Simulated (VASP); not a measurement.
A run of VASP 6.6.1:

Contents of INCAR:

```
SYSTEM = NdH3
PREC     = Accurate       ! precision mode
ENCUT    = 520            ! plane-wave cutoff, eV
EDIFF    = 1E-6           ! SCF threshold, eV
ISMEAR   = 0              ! smearing method
SIGMA    = 0.01           ! smearing width, eV
LREAL    = .False.        ! projectors in reciprocal space
LASPH    = .True.         ! aspherical terms in the spheres
NELM     = 150            ! most SCF steps
ALGO     = Normal         ! electronic algorithm
ISIF     = 2              ! what is computed and relaxed
LWAVE    = .False.        ! write WAVECAR
LCHARG   = .False.        ! write CHGCAR
ISPIN    = 2              ! spin polarisation
MAGMOM   = 3 3 0 0 0 0 0 0 ! initial moments
LORBIT   = 11             ! projections on sites
LMAXMIX  = 6              ! l up to which the mixer works
GGA      = PE             ! functional
NBANDS   = 31             ! bands
```

The input KPOINTS:

```
regular mesh
0
Gamma
  1 1 1
  0 0 0
```

Contents of POSCAR:

```
NdH3
1.0
   11.5400000000      0.0000000000      0.0000000000
    0.0000000000     12.4600000000      0.0000000000
    0.0000000000      0.0000000000     14.9100000000
Nd H
2 6
Direct
    0.4999722700      0.5001669300      0.6235130800
    0.4999722700      0.5001669300      0.3763601600
    0.6099965300      0.5001669300      0.4999369600
    0.3899480100      0.5001669300      0.4999369600
    0.4999722700      0.6391781700      0.6980623700
    0.4999722700      0.3611557000      0.6980623700
    0.4999722700      0.6391781700      0.3018108700
    0.4999722700      0.3611557000      0.3018108700
```

Potentials or basis: VASP PAW PBE potentials, release 64 (Nd, H).

Command:

```console
$ cat potpaw_PBE.64/Nd/POTCAR potpaw_PBE.64/H/POTCAR > POTCAR
$ mpirun -np 1 vasp_gam > vasp.out
```

Hardware: 1 thread of Oxide Virtual Turin-like Processor, on a shared host.

Estimate the wall time of this run.

Wall time 19 min on 1 thread of Oxide Virtual Turin-like Processor, with other jobs on the host, peak memory 2.3 GiB. Counts: scf iterations 48, k points 1.
